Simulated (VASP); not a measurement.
Input of a VASP 6.6.1 run:

Contents of INCAR:

```
PREC = Accurate
ENCUT = 520
EDIFF = 1E-7
ISMEAR = 0
SIGMA = 0.1
LREAL = F
LASPH = T
NELM = 60
ALGO = Normal
ISIF = 2
LWAVE = F
LCHARG = F
GGA = PE
NBANDS = 30
```

KPOINTS

```
regular mesh
0
Gamma
  12 12 4
```

Contents of POSCAR:

```
In3O
1.0
    3.3692528888      0.0000000000      0.0000000000
   -1.6846264444      2.9178585935      0.0000000000
    0.0000000000      0.0000000000      9.2437488027
In O
3 1
Direct
    0.3333333333      0.6666666667      0.8999173200
    0.3333333333      0.6666666667      0.2191491989
    0.6666666667      0.3333333333      0.5929966860
    0.0000000000      0.0000000000      0.3293125950
```

Potentials or basis: VASP PAW PBE potentials, release 64 (In_d, O).

The run is started by

```sh
$ cat potpaw_PBE.64/In_d/POTCAR potpaw_PBE.64/O/POTCAR > POTCAR
$ mpirun -np 1 vasp_std > vasp.out
```

Q: What does it give for the largest force?

A: 0.044 eV/Å.

Q: Predict the pressure.

A: 0.1 GPa.

Q: What does it give for the band gap on the k mesh?

A: Zero (an odd number of electrons rules out a gap without spin polarisation).

Forces in eV/Å, atoms in the order of the input:
```
In   0.000  0.000 -0.002
In   0.000  0.000 -0.040
In   0.000  0.000 -0.002
O    0.000  0.000  0.044
```

Caveat: spin-orbit coupling is left out, which moves the levels of the heavy elements.

The PBE single point behind this (4 atoms in its input) took 7.1 min on one MPI rank of Intel Xeon 8259CL. The host was shared with other jobs, which can slow a run.
